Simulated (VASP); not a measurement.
# P (Fd-3m) in VASP: single point with PBEsol

Aim: the single point of P with PBEsol.

Everything below comes from runs of VASP 6.6.1. Logs are shortened: lines on timing, memory, paths and dates and some standing lists are left out, and cuts for length are marked.

## (1) The cell of the first run

Symmetry: Fd-3m, No. 227, cubic system. Conventional cell: a = 4.129 Å, b = 4.129 Å, c = 4.129 Å, α = 90.00°, β = 90.00°, γ = 90.00°. P (site symmetry -43m) has 4 P at 1.79 Å within 2.4 Å.

This isn't the form of P at room conditions, which is orthorhombic.

## (2) Single point, PBEsol (8.80 Å³/atom)

The input, INCAR:

```
  ALGO = Normal
  EDIFF = 1E-6
  ENCUT = 500
  GGA = PS
  GGA_COMPAT = F
  ISIF = 2
  ISMEAR = -1
  LASPH = T
  LCHARG = F
  LREAL = F
  LWAVE = F
  NBANDS = 12
  NELM = 120
  PREC = Accurate
  SIGMA = 0.08
```

The input, KPOINTS:

```
k-points
0
Gamma
  12 12 12
```

The input, POSCAR:

```
P
1.0
    0.0000000000      2.0642825949      2.0642825949
    2.0642825949      0.0000000000      2.0642825949
    2.0642825949      2.0642825949      0.0000000000
P
2
Direct
   -0.1250000000     -0.1250000000     -0.1250000000
    0.1250000000      0.1250000000      0.1250000000
```

Potentials or basis: VASP PAW PBE potentials, release 64 (P).

Command:

```sh
> cat potpaw_PBE.64/P/POTCAR > POTCAR
> mpirun -np 1 vasp_std > vasp.out
```

OUTCAR:

```text
EDIFF = 1E-6
   ENCUT = 500
   GGA = PS
   ISIF = 2
   ISMEAR = -1
   LASPH = T
   LREAL = F
   NELM = 120
   PREC = Accurate

 ion  position               nearest neighbor table
   1  0.875  0.875  0.875-   2 1.79   2 1.79   2 1.79   2 1.79
   2  0.125  0.125  0.125-   1 1.79   1 1.79   1 1.79   1 1.79

  LATTYP: Found a face centered cubic cell.
 ALAT       =     4.1285651898

  Lattice vectors:

 A1 = (   0.0000000000,   2.0642825949,   2.0642825949)
 A2 = (   2.0642825949,   0.0000000000,   2.0642825949)
 A3 = (   2.0642825949,   2.0642825949,   0.0000000000)

Analysis of symmetry for initial positions (statically):
=====================================================================
 Subroutine PRICEL returns:
 Original cell was already a primitive cell.

 Routine SETGRP: Setting up the symmetry group for a
 face centered cubic supercell.

 Subroutine GETGRP returns: Found 48 space group operations
 (whereof 12 operations were pure point group operations)
 out of a pool of 48 trial point group operations.

The static configuration has the point symmetry D_3d.
 The point group associated with its full space group is O_h .

Analysis of symmetry for dynamics (positions and initial velocities):
=====================================================================
 Subroutine PRICEL returns:
 Original cell was already a primitive cell.

 Routine SETGRP: Setting up the symmetry group for a
 face centered cubic supercell.

 Subroutine GETGRP returns: Found 48 space group operations
 (whereof 12 operations were pure point group operations)
 out of a pool of 48 trial point group operations.

The dynamic configuration has the point symmetry D_3d.
 The point group associated with its full space group is O_h .

 Subroutine INISYM returns: Found 48 space group operations
 (whereof 12 operations are pure point group operations),
 and found     1 'primitive' translations

----------------------------------------------------------------------------------------

                                     Primitive cell

  volume of cell :      17.5929

  direct lattice vectors                    reciprocal lattice vectors
     0.000000000  2.064282595  2.064282595    -0.242214899  0.242214899  0.242214899
     2.064282595  0.000000000  2.064282595     0.242214899 -0.242214899  0.242214899
     2.064282595  2.064282595  0.000000000     0.242214899  0.242214899 -0.242214899

[... 91 lines left out ...]
   POTIM  = 0.5000    time-step for ionic-motion
   TEBEG  =    0.0;   TEEND  =   0.0 temperature during run
   PSTRESS=    0.0 pullay stress
   NELECT =      10.0000    total number of electrons
   NUPDOWN=      -1.0000    fix difference up-down
   EMIN   =  10.00;   EMAX   =-10.00  energy-range for DOS
   EFERMI =   0.00;   METHOD = LEGACY
   ISMEAR =    -1;   SIGMA  =   0.08  broadening in eV -4-tet -1-fermi 0-gaus
   EFERMI_NEDOS =   21; number of points for ismear=-14 and -15
   IALGO  =     38    algorithm
   IMIX   =      4    mixing-type and parameters
     AMIX     =   0.40;   BMIX     =  1.00
     AMIX_MAG =   1.60;   BMIX_MAG =  1.00
  volume/ion in A,a.u.               =       8.80        59.36
  Fermi-wavevector in a.u.,A,eV,Ry     =   1.356112  2.562681 25.021669  1.839041
  Thomas-Fermi vector in A             =   2.483143
   LORBIT       =      0    0 simple, 1 ext, 2 COOP (PROOUT), +10 PAW based schemes
   GGA     = PS    functional components
   LHFCALC =     F    Hartree Fock is set to
   AEXX    =    0.0000 exact exchange contribution
   IVDW    =     0    specifies the selected vdW correction
   LEPSILON=     F    determine dielectric tensor
   LRPA    =     F    only Hartree local field effects (RPA)
 non-spin polarized calculation
  energy-cutoff  :      500.00
  volume of cell :       17.59
 maximum number of plane-waves:       459
 NGX is ok and might be reduce to    24

 number of electron      10.0000000 magnetization

 number of electron       9.9999998 magnetization

 Free energy of the ion-electron system (eV)
  ---------------------------------------------------
  ext. energy  EPLUGINS =         0.00000000
  ---------------------------------------------------
  free energy    TOTEN  =        -2.12148105 eV

  energy without entropy =       -2.10019666  energy(sigma->0) =       -2.11083886

 E-fermi :  18.0360     XC(G=0): -13.4709

 val. band max:       17.9960493883   @ k =   0.5000   0.0000   0.0000
 cond. band min:      18.0715882647   @ k =   0.0833   0.0000   0.0000
 fundamental gap:      0.0755388764
 Fermi energy:        18.0360391620

 k-point     1 :       0.0000    0.0000    0.0000
  band No.  band energies     occupation
      1      -5.2560      2.00000
      2      13.8918      2.00000
      3      13.8918      2.00000
      4      13.8918      2.00000
      5      17.6867      1.97494
      6      17.6867      1.97494
      7      17.6867      1.97494
      8      24.2154      0.00000
      9      24.2154      0.00000
     10      26.5541      0.00000
     11      28.0988      0.00000
     12      31.3694      0.00000
[... 331 lines left out ...]
 k-point    24 :      -0.4167    0.1667    0.0000
  band No.  band energies     occupation
      1      -0.1747      2.00000
      2       2.8180      2.00000
      3       9.0655      2.00000
      4      11.2110      2.00000
      5      16.8676      2.00000
      6      19.9532      0.00000
      7      20.9851      0.00000
      8      26.8539      0.00000
      9      26.8749      0.00000
     10      27.8628      0.00000
     11      32.3770      0.00000
     12      35.5289      0.00000

 [... further k-points ...]

------------------------ aborting loop because EDIFF is reached ----------------------------------------

  FORCE on cell =-STRESS in cart. coord.  units (eV):
  Direction    XX          YY          ZZ          XY          YZ          ZX
  --------------------------------------------------------------------------------------
  -------------------------------------------------------------------------------------
  Total       30.5375709     30.5375709     30.5375709     -0.0000000     -0.0000000      0.0000000
  in kB     2781.0424799   2781.0424799   2781.0424799     -0.0000000     -0.0000000      0.0000000
  external PRESSURE =    2781.0424799 kB  Pullay stress =       0.0000000 kB

 VOLUME and BASIS-vectors are now :
 -----------------------------------------------------------------------------
  energy-cutoff  :      500.00
  volume of cell :       17.59
      direct lattice vectors                 reciprocal lattice vectors
     0.000000000  2.064282595  2.064282595    -0.242214899  0.242214899  0.242214899
     2.064282595  0.000000000  2.064282595     0.242214899 -0.242214899  0.242214899
     2.064282595  2.064282595  0.000000000     0.242214899  0.242214899 -0.242214899

 POSITION                                       TOTAL-FORCE (eV/Angst)
 -----------------------------------------------------------------------------------
      3.61249      3.61249      3.61249         0.000000      0.000000      0.000000
      0.51607      0.51607      0.51607        -0.000000     -0.000000     -0.000000
 -----------------------------------------------------------------------------------
    total drift:                                0.000000      0.000000     -0.000000

  FREE ENERGIE OF THE ION-ELECTRON SYSTEM (eV)
  ---------------------------------------------------
  free  energy   TOTEN  =        -2.1214810504 eV

  energy  without entropy=       -2.1001966616  energy(sigma->0) =       -2.11083886
```

It took 17 s on 1 thread of Intel Xeon 8481C, shared host; peak memory 0.13 GiB.

Results:

```yaml
Free_energy: -2.1215 eV
Pressure: 278.1 GPa
Band_gap_on_the_k_mesh: zero (bands 5 and 6 overlap by 5.55 eV)
```

Levels at points of the mesh, in eV from the Fermi level:
| k point | band 2 | band 3 | band 4 | band 5 | band 6 | band 7 | band 8 | band 9 |
| --- | --- | --- | --- | --- | --- | --- | --- | --- |
| (0.00, 0.00, 0.00) | -4.14 | -4.14 | -4.14 | -0.35 | -0.35 | -0.35 | 6.18 | 6.18 |
| (0.50, 0.00, 0.00) | -15.85 | -6.01 | -6.01 | -0.04 | -0.04 | 0.49 | 7.34 | 11.06 |
| (0.50, 0.50, 0.00) | -15.81 | -9.13 | -9.13 | -4.04 | -4.04 | 11.85 | 11.85 | 14.38 |

Caveat: the cell stands under pressure; the PAW data sets were made with another functional, which shifts forces and pressure a little.

The gap in the log of VASP goes by the Fermi energy; the results here count the filled bands.